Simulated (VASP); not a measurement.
# Co (Pm-3n) in VASP: notebook

Runs on Co. Level: BLYP. Tasks: single point, relaxation of cell and atoms.

Everything below comes from runs of VASP 6.6.1. Logs are shortened: lines on timing, memory, paths and dates and some standing lists are left out, and cuts for length are marked.

### 1 The cell of the first run

It takes space group Pm-3n (No. 223, cubic). The conventional cell has a = 4.463 Å, b = 4.463 Å, c = 4.463 Å, α = 90.00°, β = 90.00°, γ = 90.00°. Co (site symmetry m-3) has 12 Co at 2.49 Å within 3.3 Å. Within 3.0 Å of Co (site symmetry -4m2) lie 14 Co at 2.23 to 2.73 Å.

### 2 Single point, BLYP

INCAR

```
AGGAC = 1.0
AGGAX = 1.0
ALDAC = 0.0
ALDAX = 1.0
ALGO = Normal
EDIFF = 1E-6
ENCUT = 520
GGA = B5
ISIF = 2
ISMEAR = -1
LASPH = True
LCHARG = False
LREAL = False
LWAVE = False
NBANDS = 46
NELM = 60
PREC = Accurate
SIGMA = 0.1
```

KPOINTS

```
k-points
0
Gamma
  6 6 6
```

POSCAR

```
Co
1.0
    4.4630882236      0.0000000000      0.0000000000
    0.0000000000      4.4630882236      0.0000000000
    0.0000000000      0.0000000000      4.4630882236
Co
8
Direct
    1.0000000000      0.0000000000      1.0000000000
    0.5000000000      0.5000000000      0.5000000000
    0.2500000000      1.0000000000      0.5000000000
    0.7500000000      1.0000000000      0.5000000000
    0.5000000000      0.2500000000      1.0000000000
    0.5000000000      0.7500000000      0.0000000000
    1.0000000000      0.5000000000      0.2500000000
    1.0000000000      0.5000000000      0.7500000000
```

Potentials or basis: VASP PAW PBE potentials, release 64 (Co).

Run with:

```
> cat potpaw_PBE.64/Co/POTCAR > POTCAR
> mpirun -np 1 vasp_std > vasp.out
```

OUTCAR:

```text
EDIFF = 1E-6
   ENCUT = 520
   GGA = B5
   ISIF = 2
   ISMEAR = -1
   LASPH = True
   LREAL = False
   NELM = 60
   PREC = Accurate

 ion  position               nearest neighbor table
   1  0.000  0.000  0.000-   3 2.49   4 2.49   5 2.49   6 2.49   7 2.49   8 2.49   3 2.49   4 2.49
                             7 2.49   8 2.49   5 2.49   6 2.49
   2  0.500  0.500  0.500-   3 2.49   4 2.49   5 2.49   6 2.49   7 2.49   8 2.49   5 2.49   6 2.49
                             3 2.49   4 2.49   7 2.49   8 2.49
   3  0.250  0.000  0.500-   4 2.23   4 2.23   1 2.49   1 2.49   2 2.49   2 2.49   8 2.73   5 2.73
                             5 2.73   6 2.73   6 2.73   7 2.73   8 2.73   7 2.73
   4  0.750  0.000  0.500-   3 2.23   3 2.23   1 2.49   1 2.49   2 2.49   2 2.49   8 2.73   5 2.73
                             5 2.73   6 2.73   6 2.73   7 2.73   8 2.73   7 2.73
   5  0.500  0.250  0.000-   6 2.23   6 2.23   1 2.49   2 2.49   2 2.49   1 2.49   8 2.73   4 2.73
                             3 2.73   4 2.73   3 2.73   7 2.73   7 2.73   8 2.73
   6  0.500  0.750  0.000-   5 2.23   5 2.23   1 2.49   2 2.49   2 2.49   1 2.49   8 2.73   4 2.73
                             3 2.73   4 2.73   3 2.73   7 2.73   7 2.73   8 2.73
   7  0.000  0.500  0.250-   8 2.23   8 2.23   1 2.49   2 2.49   1 2.49   2 2.49   3 2.73   4 2.73
                             5 2.73   3 2.73   4 2.73   6 2.73   5 2.73   6 2.73
   8  0.000  0.500  0.750-   7 2.23   7 2.23   1 2.49   2 2.49   1 2.49   2 2.49   3 2.73   4 2.73
                             5 2.73   3 2.73   4 2.73   6 2.73   5 2.73   6 2.73

  LATTYP: Found a simple cubic cell.
 ALAT       =     4.4630882236

  Lattice vectors:

 A1 = (   4.4630882236,   0.0000000000,   0.0000000000)
 A2 = (   0.0000000000,   4.4630882236,   0.0000000000)
 A3 = (   0.0000000000,   0.0000000000,   4.4630882236)

Analysis of symmetry for initial positions (statically):
=====================================================================
 Subroutine PRICEL returns:
 Original cell was already a primitive cell.

 Routine SETGRP: Setting up the symmetry group for a
 simple cubic supercell.

 Subroutine GETGRP returns: Found 48 space group operations
 (whereof 24 operations were pure point group operations)
 out of a pool of 48 trial point group operations.

The static configuration has the point symmetry T_h .
 The point group associated with its full space group is O_h .

Analysis of symmetry for dynamics (positions and initial velocities):
=====================================================================
 Subroutine PRICEL returns:
 Original cell was already a primitive cell.

 Routine SETGRP: Setting up the symmetry group for a
 simple cubic supercell.

 Subroutine GETGRP returns: Found 48 space group operations
 (whereof 24 operations were pure point group operations)
 out of a pool of 48 trial point group operations.

The dynamic configuration has the point symmetry T_h .
 The point group associated with its full space group is O_h .

 Subroutine INISYM returns: Found 48 space group operations
 (whereof 24 operations are pure point group operations),
 and found     1 'primitive' translations

----------------------------------------------------------------------------------------

                                     Primitive cell

  volume of cell :      88.9010

  direct lattice vectors                    reciprocal lattice vectors
     4.463088224  0.000000000  0.000000000     0.224060101  0.000000000  0.000000000
     0.000000000  4.463088224  0.000000000     0.000000000  0.224060101  0.000000000
     0.000000000  0.000000000  4.463088224     0.000000000  0.000000000  0.224060101

  length of vectors
     4.463088224  4.463088224  4.463088224     0.224060101  0.224060101  0.224060101

  position of ions in fractional coordinates (direct lattice)
     0.000000000  0.000000000  0.000000000
     0.500000000  0.500000000  0.500000000
     0.250000000  0.000000000  0.500000000
     0.750000000  0.000000000  0.500000000
     0.500000000  0.250000000  0.000000000
     0.500000000  0.750000000  0.000000000
     0.000000000  0.500000000  0.250000000
     0.000000000  0.500000000  0.750000000

  ion indices of the primitive-cell ions
   primitive index   ion index
                 1           1
                 2           2
                 3           3
                 4           4
                 5           5
                 6           6
                 7           7
                 8           8

----------------------------------------------------------------------------------------

 KPOINTS: k-points

Automatic generation of k-mesh.
 Grid dimensions read from file:
 generate k-points for:    6    6    6

 Generating k-lattice:

  Cartesian coordinates                     Fractional coordinates (reciprocal lattice)
     0.037343350  0.000000000  0.000000000     0.166666667  0.000000000  0.000000000
     0.000000000  0.037343350  0.000000000     0.000000000  0.166666667  0.000000000
     0.000000000  0.000000000  0.037343350     0.000000000  0.000000000  0.166666667

  Length of vectors
     0.037343350  0.037343350  0.037343350

  Shift w.r.t. Gamma in fractional coordinates (k-lattice)
     0.000000000  0.000000000  0.000000000

 Subroutine IBZKPT returns following result:
 ===========================================

 Found     20 irreducible k-points:

 Following reciprocal coordinates:
            Coordinates               Weight
  0.000000  0.000000  0.000000      1.000000
  0.166667  0.000000  0.000000      6.000000
  0.333333  0.000000  0.000000      6.000000
  0.500000  0.000000  0.000000      3.000000
  0.166667  0.166667  0.000000     12.000000
  0.333333  0.166667  0.000000     24.000000
[... 12 lines left out ...]
  0.500000  0.500000  0.333333      6.000000
  0.500000  0.500000  0.500000      1.000000
   k-points           NKPTS =     20   k-points in BZ     NKDIM =     20   number of bands    NBANDS=     46
   number of dos      NEDOS =    301   number of ions     NIONS =      8
   total plane-waves  NPLWV =  46656
   dimension x,y,z NGX =    36 NGY =   36 NGZ =   36
   dimension x,y,z NGXF=    72 NGYF=   72 NGZF=   72
   ions per type =               8
   NGX,Y,Z   is equivalent  to a cutoff of  13.41, 13.41, 13.41 a.u.
   NGXF,Y,Z  is equivalent  to a cutoff of  26.82, 26.82, 26.82 a.u.
 SYSTEM =  unknown system
   PREC   = accura    normal or accurate (medium, high low for compatibility)
   ISTART =      0    job   : 0-new  1-cont  2-samecut
   ICHARG =      2    charge: 1-file 2-atom 10-const
   ISPIN  =      1    spin polarized calculation?
   LNONCOLLINEAR =      F non collinear calculations
   LSORBIT =      F    spin-orbit coupling
   LASPH  =      T    aspherical Exc in radial PAW
   ENCUT  =  520.0 eV  38.22 Ry    6.18 a.u.   8.30  8.30  8.30*2*pi/ulx,y,z
   NELM   =     60;   NELMIN=  2; NELMDL= -5     # of ELM steps
   EDIFF  = 0.1E-05   stopping-criterion for ELM
   LREAL  =      F    real-space projection
   EDIFFG = 0.1E-04   stopping-criterion for IOM
   NSW    =      0    number of steps for IOM
   IBRION =     -1    ionic relax: 0-MD 1-quasi-New 2-CG
   NFREE  =      0    steps in history (QN), initial steepest desc. (CG)
   ISIF   =      2    stress and relaxation
   ISYM   =      2    0-nonsym 1-usesym 2-fastsym
   POTIM  = 0.5000    time-step for ionic-motion
   TEBEG  =    0.0;   TEEND  =   0.0 temperature during run
   PSTRESS=    0.0 pullay stress
   NELECT =      72.0000    total number of electrons
   NUPDOWN=      -1.0000    fix difference up-down
   EMIN   =  10.00;   EMAX   =-10.00  energy-range for DOS
   EFERMI =   0.00;   METHOD = LEGACY
   ISMEAR =    -1;   SIGMA  =   0.10  broadening in eV -4-tet -1-fermi 0-gaus
   EFERMI_NEDOS =   21; number of points for ismear=-14 and -15
   IALGO  =     38    algorithm
   IMIX   =      4    mixing-type and parameters
     AMIX     =   0.40;   BMIX     =  1.00
     AMIX_MAG =   1.60;   BMIX_MAG =  1.00
  volume/ion in A,a.u.               =      11.11        74.99
  Fermi-wavevector in a.u.,A,eV,Ry     =   1.525985  2.883693 31.682927  2.328629
  Thomas-Fermi vector in A             =   2.634080
   LORBIT       =      0    0 simple, 1 ext, 2 COOP (PROOUT), +10 PAW based schemes
   GGA     = B5    functional components
   LHFCALC =     F    Hartree Fock is set to
   AEXX    =    0.0000 exact exchange contribution
   IVDW    =     0    specifies the selected vdW correction
   LEPSILON=     F    determine dielectric tensor
   LRPA    =     F    only Hartree local field effects (RPA)
 non-spin polarized calculation
  energy-cutoff  :      520.00
  volume of cell :       88.90
 maximum number of plane-waves:      2440
 NGX is ok and might be reduce to    36
   NGX = 17   NGY = 17   NGZ = 17

 number of electron      71.9999928 magnetization

 Free energy of the ion-electron system (eV)
  ---------------------------------------------------
  ext. energy  EPLUGINS =         0.00000000
  ---------------------------------------------------
  free energy    TOTEN  =       -45.85890442 eV

  energy without entropy =      -45.00024004  energy(sigma->0) =      -45.42957223

 E-fermi :  10.2803     XC(G=0): -12.6689

 val. band max:       10.2729335866   @ k =   0.5000   0.3333   0.1667
 cond. band min:      10.2838153473   @ k =   0.5000   0.5000   0.0000
 fundamental gap:      0.0108817607
 Fermi energy:        10.2802912005

 k-point     1 :       0.0000    0.0000    0.0000
  band No.  band energies     occupation
      1       1.7981      2.00000
      2       5.8031      2.00000
      3       5.8031      2.00000
      4       6.4885      2.00000
      5       6.8228      2.00000
      6       6.8228      2.00000
[... 38 lines left out ...]
     45      13.7580      0.00000
     46      13.7580      0.00000

 k-point     2 :       0.1667    0.0000    0.0000
  band No.  band energies     occupation
      1       2.0261      2.00000
      2       5.6348      2.00000
      3       5.9441      2.00000
      4       6.1741      2.00000
      5       6.7898      2.00000
      6       6.7898      2.00000
[... 874 lines left out ...]
 k-point    20 :       0.5000    0.5000    0.5000
  band No.  band energies     occupation
      1       6.0960      2.00000
      2       6.0960      2.00000
      3       6.0960      2.00000
      4       6.0960      2.00000
      5       6.0960      2.00000
      6       6.0960      2.00000
[... 38 lines left out ...]
     45      11.2915      0.00008
     46      11.2915      0.00008

------------------------ aborting loop because EDIFF is reached ----------------------------------------

  FORCE on cell =-STRESS in cart. coord.  units (eV):
  Direction    XX          YY          ZZ          XY          YZ          ZX
  --------------------------------------------------------------------------------------
  -------------------------------------------------------------------------------------
  Total       -0.1020908     -0.1020908     -0.1020908     -0.0000000     -0.0000000     -0.0000000
  in kB       -1.8398847     -1.8398847     -1.8398847     -0.0000000     -0.0000000     -0.0000000
  external PRESSURE =      -1.8398847 kB  Pullay stress =       0.0000000 kB

 VOLUME and BASIS-vectors are now :
 -----------------------------------------------------------------------------
  energy-cutoff  :      520.00
  volume of cell :       88.90
      direct lattice vectors                 reciprocal lattice vectors
     4.463088224  0.000000000  0.000000000     0.224060101  0.000000000  0.000000000
     0.000000000  4.463088224  0.000000000     0.000000000  0.224060101  0.000000000
     0.000000000  0.000000000  4.463088224     0.000000000  0.000000000  0.224060101

 POSITION                                       TOTAL-FORCE (eV/Angst)
 -----------------------------------------------------------------------------------
      0.00000      0.00000      0.00000         0.000000      0.000000      0.000000
      2.23154      2.23154      2.23154         0.000000      0.000000      0.000000
      1.11577      0.00000      2.23154        -0.000000      0.000000     -0.000000
      3.34732      0.00000      2.23154         0.000000     -0.000000      0.000000
      2.23154      1.11577      0.00000         0.000000      0.000000      0.000000
      2.23154      3.34732      0.00000        -0.000000     -0.000000     -0.000000
      0.00000      2.23154      1.11577        -0.000000     -0.000000      0.000000
      0.00000      2.23154      3.34732        -0.000000     -0.000000     -0.000000
 -----------------------------------------------------------------------------------
    total drift:                                0.000000      0.000000     -0.000000

  FREE ENERGIE OF THE ION-ELECTRON SYSTEM (eV)
  ---------------------------------------------------
  free  energy   TOTEN  =       -45.8589044172 eV

  energy  without entropy=      -45.0002400443  energy(sigma->0) =      -45.42957223
```

Wall time 1.7 min (1 thread of Intel Xeon Platinum 8488C (Sapphire Rapids), shared host); peak memory 0.22 GiB.

What came out:

- Free energy: -45.8589 eV
- Pressure: -0.2 GPa
- Band gap on the k mesh: zero (bands 36 and 37 overlap by 0.21 eV)

Caveat: the PAW data sets were made with another functional, which shifts forces and pressure a little; the run has no spin polarisation.

### 3 Single point, BLYP

INCAR

```
SYSTEM = Co
AGGAC = 1.0
AGGAX = 1.0
ALDAC = 0.0
ALDAX = 1.0
ALGO = Normal
EDIFF = 1E-6
ENCUT = 520
GGA = B5
ISIF = 2
ISMEAR = -1
LASPH = .TRUE.
LCHARG = .TRUE.
LELF = .TRUE.
LREAL = .FALSE.
LVHAR = .TRUE.
LWAVE = .FALSE.
NBANDS = 46
NELM = 80
PREC = Accurate
SIGMA = 0.1
```

KPOINTS

```
k-points
0
G
  8 8 8
  0 0 0
```

POSCAR is that of step 2.

Potentials or basis: VASP PAW PBE potentials, release 64 (Co).

Run with:

```
> cat potpaw_PBE.64/Co/POTCAR > POTCAR
> mpirun -np 1 vasp_std > vasp.out
```

OUTCAR:

```text
SYSTEM = Co
   EDIFF = 1E-6
   ENCUT = 520
   GGA = B5
   ISIF = 2
   ISMEAR = -1
   LASPH = .TRUE.
   LREAL = .FALSE.
   NELM = 80
   PREC = Accurate

 ion  position               nearest neighbor table
   1  0.000  0.000  0.000-   3 2.49   4 2.49   5 2.49   6 2.49   7 2.49   8 2.49   3 2.49   4 2.49
                             7 2.49   8 2.49   5 2.49   6 2.49
   2  0.500  0.500  0.500-   3 2.49   4 2.49   5 2.49   6 2.49   7 2.49   8 2.49   5 2.49   6 2.49
                             3 2.49   4 2.49   7 2.49   8 2.49
   3  0.250  0.000  0.500-   4 2.23   4 2.23   1 2.49   1 2.49   2 2.49   2 2.49   8 2.73   5 2.73
                             5 2.73   6 2.73   6 2.73   7 2.73   8 2.73   7 2.73
   4  0.750  0.000  0.500-   3 2.23   3 2.23   1 2.49   1 2.49   2 2.49   2 2.49   8 2.73   5 2.73
                             5 2.73   6 2.73   6 2.73   7 2.73   8 2.73   7 2.73
   5  0.500  0.250  0.000-   6 2.23   6 2.23   1 2.49   2 2.49   2 2.49   1 2.49   8 2.73   4 2.73
                             3 2.73   4 2.73   3 2.73   7 2.73   7 2.73   8 2.73
   6  0.500  0.750  0.000-   5 2.23   5 2.23   1 2.49   2 2.49   2 2.49   1 2.49   8 2.73   4 2.73
                             3 2.73   4 2.73   3 2.73   7 2.73   7 2.73   8 2.73
   7  0.000  0.500  0.250-   8 2.23   8 2.23   1 2.49   2 2.49   1 2.49   2 2.49   3 2.73   4 2.73
                             5 2.73   3 2.73   4 2.73   6 2.73   5 2.73   6 2.73
[... 1382 lines left out ...]

 [... further k-points ...]

------------------------ aborting loop because EDIFF is reached ----------------------------------------

  FORCE on cell =-STRESS in cart. coord.  units (eV):
  Direction    XX          YY          ZZ          XY          YZ          ZX
  --------------------------------------------------------------------------------------
  -------------------------------------------------------------------------------------
  Total       -0.0820992     -0.0820992     -0.0820992      0.0000000      0.0000000     -0.0000000
  in kB       -1.4795962     -1.4795962     -1.4795962      0.0000000      0.0000000     -0.0000000
  external PRESSURE =      -1.4795962 kB  Pullay stress =       0.0000000 kB

 VOLUME and BASIS-vectors are now :
 -----------------------------------------------------------------------------
  energy-cutoff  :      520.00
  volume of cell :       88.90
      direct lattice vectors                 reciprocal lattice vectors
     4.463088224  0.000000000  0.000000000     0.224060101  0.000000000  0.000000000
     0.000000000  4.463088224  0.000000000     0.000000000  0.224060101  0.000000000
     0.000000000  0.000000000  4.463088224     0.000000000  0.000000000  0.224060101

 POSITION                                       TOTAL-FORCE (eV/Angst)
 -----------------------------------------------------------------------------------
      0.00000      0.00000      0.00000        -0.000000      0.000000      0.000000
      2.23154      2.23154      2.23154        -0.000000      0.000000      0.000000
      1.11577      0.00000      2.23154         0.000000     -0.000000      0.000000
      3.34732      0.00000      2.23154        -0.000000     -0.000000     -0.000000
      2.23154      1.11577      0.00000         0.000000      0.000000      0.000000
      2.23154      3.34732      0.00000         0.000000     -0.000000     -0.000000
      0.00000      2.23154      1.11577        -0.000000      0.000000     -0.000000
      0.00000      2.23154      3.34732        -0.000000      0.000000      0.000000
 -----------------------------------------------------------------------------------
    total drift:                                0.000000      0.000000     -0.000000

  FREE ENERGIE OF THE ION-ELECTRON SYSTEM (eV)
  ---------------------------------------------------
  free  energy   TOTEN  =       -45.8516807600 eV

  energy  without entropy=      -44.9797742735  energy(sigma->0) =      -45.41572752
```

OSZICAR:

```text
N       E                     dE             d eps       ncg     rms          rms(c)
DAV:   1     0.567107754037E+03    0.56711E+03   -0.30716E+04  3220   0.210E+03
DAV:   2    -0.214001412956E+01   -0.56925E+03   -0.55281E+03  3226   0.414E+02
DAV:   3    -0.513005193167E+02   -0.49161E+02   -0.42665E+02  3438   0.157E+02
DAV:   4    -0.537779121752E+02   -0.24774E+01   -0.22871E+01  3912   0.359E+01
DAV:   5    -0.538547528300E+02   -0.76841E-01   -0.76536E-01  4394   0.510E+00    0.257E+01
DAV:   6    -0.478988380356E+02    0.59559E+01   -0.85399E+01  3372   0.914E+01    0.154E+01
DAV:   7    -0.664272997182E+02   -0.18528E+02   -0.39941E+01  3858   0.131E+02    0.610E+01
DAV:   8    -0.457626800366E+02    0.20665E+02   -0.31993E+01  3818   0.622E+01    0.535E+00
DAV:   9    -0.459201410435E+02   -0.15746E+00   -0.27573E+00  3432   0.163E+01    0.266E+00
DAV:  10    -0.458547762628E+02    0.65365E-01   -0.21596E-01  3816   0.486E+00    0.624E-01
DAV:  11    -0.458531350350E+02    0.16412E-02   -0.23985E-02  3624   0.187E+00    0.567E-01
DAV:  12    -0.458517727451E+02    0.13623E-02   -0.48016E-03  4230   0.113E+00    0.200E-01
DAV:  13    -0.458516973857E+02    0.75359E-04   -0.55164E-04  3672   0.322E-01    0.569E-02
DAV:  14    -0.458516829086E+02    0.14477E-04   -0.26438E-04  4120   0.137E-01    0.206E-02
DAV:  15    -0.458516814685E+02    0.14401E-05   -0.19766E-05  3656   0.464E-02    0.114E-02
DAV:  16    -0.458516807600E+02    0.70847E-06   -0.33530E-06  2372   0.180E-02
   1 F= -.45851681E+02 E0= -.45415728E+02  d E =-.871906E+00
```

Wall time 2.4 min (1 thread of Intel Xeon Platinum 8488C (Sapphire Rapids), shared host); peak memory 0.25 GiB.

What came out:

```yaml
Free_energy: -45.8517 eV
Pressure: -0.1 GPa
Band_gap_on_the_k_mesh: zero (bands 36 and 37 overlap by 0.23 eV)
```

Caveat: the PAW data sets were made with another functional, which shifts forces and pressure a little; the run has no spin polarisation. Spin polarisation is off, so any magnetic state and its effect on volume and gap are missing.

(Continued in part 2 of 2.)
